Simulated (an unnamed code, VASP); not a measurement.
# SiO2 in VASP and in the unnamed code

File POSCAR:

```
SiO2
1.0
    4.2732326200     -7.6346609450      0.0000000000
    4.2732326200      7.6346609450      0.0000000000
    0.0000000000      0.0000000000      9.6200782400
Si O
12 24
Direct
    0.5908821000      0.7841250600      0.3487267800
    0.7841250600      0.5908821000      0.6512732200
    0.7158749400      0.9091179000      0.6512732200
    0.9091179000      0.7158749400      0.3487267800
    0.4091179000      0.2158749400      0.6512732200
    0.2158749400      0.4091179000      0.3487267800
    0.2841250600      0.0908821000      0.3487267800
    0.0908821000      0.2841250600      0.6512732200
    0.5627219300      0.0627219300      0.1565603200
    0.0627219300      0.5627219300      0.8434396800
    0.4372780700      0.9372780700      0.8434396800
    0.9372780700      0.4372780700      0.1565603200
    0.6237028200      0.8762971800      0.5000000000
    0.8762971800      0.6237028200      0.5000000000
    0.3762971800      0.1237028200      0.5000000000
    0.1237028200      0.3762971800      0.5000000000
    0.5861185600      0.9133538200      0.2335491900
    0.9133538200      0.5861185600      0.7664508100
    0.5866461800      0.9138814400      0.7664508100
    0.9138814400      0.5866461800      0.2335491900
    0.4138814400      0.0866461800      0.7664508100
    0.0866461800      0.4138814400      0.2335491900
    0.4133538200      0.0861185600      0.2335491900
    0.0861185600      0.4133538200      0.7664508100
    0.7500000000      0.7500000000      0.3113994100
    0.7500000000      0.7500000000      0.6886005900
    0.2500000000      0.2500000000      0.6886005900
    0.2500000000      0.2500000000      0.3113994100
    0.4036993800      0.5963006200      0.3496801600
    0.5963006200      0.4036993800      0.6503198400
    0.9036993800      0.0963006200      0.6503198400
    0.0963006200      0.9036993800      0.3496801600
    0.7500000000      0.2500000000      0.1571086800
    0.2500000000      0.7500000000      0.8428913200
    0.5000000000      0.0000000000      0.0000000000
    0.0000000000      0.5000000000      0.0000000000
```

The input INCAR.step1:

```
PREC     = Accurate       # precision mode
ENCUT    = 520            # plane-wave cutoff, eV
ISMEAR   = -1             # smearing method
SIGMA    = 0.02           # smearing width, eV
LREAL    = Auto         
LASPH    = True           # aspherical terms in the spheres
NELM     = 80             # most SCF steps
NBANDS   = 120            # bands
GGA      = PE             # functional
ALGO     = Normal         # electronic algorithm
EDIFF    = 1E-4           # SCF threshold, eV
LWAVE    = True           # write WAVECAR
LCHARG   = False          # write CHGCAR
LUSENCCL = False
```

The input INCAR.step2:

```
PREC     = Accurate       # precision mode
ENCUT    = 520            # plane-wave cutoff, eV
EDIFF    = 1E-8           # SCF threshold, eV
ISMEAR   = -1             # smearing method
SIGMA    = 0.02           # smearing width, eV
LREAL    = Auto         
LASPH    = True           # aspherical terms in the spheres
NELM     = 80             # most SCF steps
ALGO     = Normal         # electronic algorithm
ISIF     = 2              # what is computed and relaxed
LWAVE    = False          # write WAVECAR
LCHARG   = False          # write CHGCAR
METAGGA  = R2SCAN         # meta-GGA
LMIXTAU  = True         
LEFG     = True         
NBANDS   = 120            # bands
ISTART   = 1            
LUSENCCL = False
```

KPOINTS

```
Automatic mesh
0
Gamma
  3 3 2
```

Input for the unnamed code:

```yaml
crystal:
  lattice:
    - [4.27323262, -7.634660945, 0.0]
    - [4.27323262, 7.634660945, 0.0]
    - [0.0, 0.0, 9.62007824]
  atoms:
    - { symbol: Si, position: [0.5908821, 0.78412506, 0.34872678] }
    - { symbol: Si, position: [0.78412506, 0.5908821, 0.65127322] }
    - { symbol: Si, position: [0.71587494, 0.9091179, 0.65127322] }
    - { symbol: Si, position: [0.9091179, 0.71587494, 0.34872678] }
    - { symbol: Si, position: [0.4091179, 0.21587494, 0.65127322] }
    - { symbol: Si, position: [0.21587494, 0.4091179, 0.34872678] }
    - { symbol: Si, position: [0.28412506, 0.0908821, 0.34872678] }
    - { symbol: Si, position: [0.0908821, 0.28412506, 0.65127322] }
    - { symbol: Si, position: [0.56272193, 0.06272193, 0.15656032] }
    - { symbol: Si, position: [0.06272193, 0.56272193, 0.84343968] }
    - { symbol: Si, position: [0.43727807, 0.93727807, 0.84343968] }
    - { symbol: Si, position: [0.93727807, 0.43727807, 0.15656032] }
    - { symbol: O, position: [0.62370282, 0.87629718, 0.5] }
    - { symbol: O, position: [0.87629718, 0.62370282, 0.5] }
    - { symbol: O, position: [0.37629718, 0.12370282, 0.5] }
    - { symbol: O, position: [0.12370282, 0.37629718, 0.5] }
    - { symbol: O, position: [0.58611856, 0.91335382, 0.23354919] }
    - { symbol: O, position: [0.91335382, 0.58611856, 0.76645081] }
    - { symbol: O, position: [0.58664618, 0.91388144, 0.76645081] }
    - { symbol: O, position: [0.91388144, 0.58664618, 0.23354919] }
    - { symbol: O, position: [0.41388144, 0.08664618, 0.76645081] }
    - { symbol: O, position: [0.08664618, 0.41388144, 0.23354919] }
    - { symbol: O, position: [0.41335382, 0.08611856, 0.23354919] }
    - { symbol: O, position: [0.08611856, 0.41335382, 0.76645081] }
    - { symbol: O, position: [0.75, 0.75, 0.31139941] }
    - { symbol: O, position: [0.75, 0.75, 0.68860059] }
    - { symbol: O, position: [0.25, 0.25, 0.68860059] }
    - { symbol: O, position: [0.25, 0.25, 0.31139941] }
    - { symbol: O, position: [0.40369938, 0.59630062, 0.34968016] }
    - { symbol: O, position: [0.59630062, 0.40369938, 0.65031984] }
    - { symbol: O, position: [0.90369938, 0.09630062, 0.65031984] }
    - { symbol: O, position: [0.09630062, 0.90369938, 0.34968016] }
    - { symbol: O, position: [0.75, 0.25, 0.15710868] }
    - { symbol: O, position: [0.25, 0.75, 0.84289132] }
    - { symbol: O, position: [0.5, 0.0, 0.0] }
    - { symbol: O, position: [0.0, 0.5, 0.0] }
kpoints:
  mp_grid: { grid: [3, 3, 2] }
scf:
  occupations: { method: fermi_dirac, width: 0.02 }
hamiltonian:
  xc: r2scan
  pseudopotentials: { kind: paw }
output:
  forces: true
  stress: true
  populations: true
  efg: { quadrupole_moments_barn: { O: -0.02558 }, contact_densities: true }
```

Alike in both runs: task electric field gradients; functional r2SCAN; k mesh 3 × 3 × 2; occupations fermi-dirac, width 0.02 eV; no spin polarisation.

|  | VASP | unnamed code |
| --- | --- | --- |
| version | VASP 6.6.1 | unnamed code |
| potentials or method | VASP PAW PBE potentials, release 64 (Si, O) | plane-wave PAW, scalar-relativistic |
| plane-wave cutoff (eV) | 520 | 500 |
| valence electrons in the cell | 192 | 192 |

```tsv
	VASP	unnamed code	unnamed code less VASP
gap on the k mesh at the Fermi level (eV)	6.20	6.21	+0.008
pressure (GPa)	0.2	0.1	-0.11
rms of the force components (eV/Å)	0.007	0.015	+0.0075
size of Vzz on the site where it differs most (V/Å²)	96.1	102.3	+6.18
```

VASP's potentials were made for PBE, not for r2SCAN. Atom by atom the forces differ by 0.015 eV/Å (rms over components).

Time and hardware:

|  | VASP | unnamed code |
| --- | --- | --- |
| wall time | not given | 150 s |
| run on | 1 MPI rank | 1 thread |
| processor | AMD EPYC 7R13 (Zen 3) | Intel Xeon Platinum 8375C (Ice Lake) |
| GPUs | 1 NVIDIA H100 GPU | none |
| launch command | `mpirun -np 1 vasp_std > vasp.out` | `dft run input.yaml --threads 1 --pin off --max-ram 2560MiB --backend cpu --events-out ev --progress --plain --runs-dir out` |

Each run was timed once on a host shared with other jobs, which can slow it. A time includes anything else that the run computed. The unnamed code was a development build.
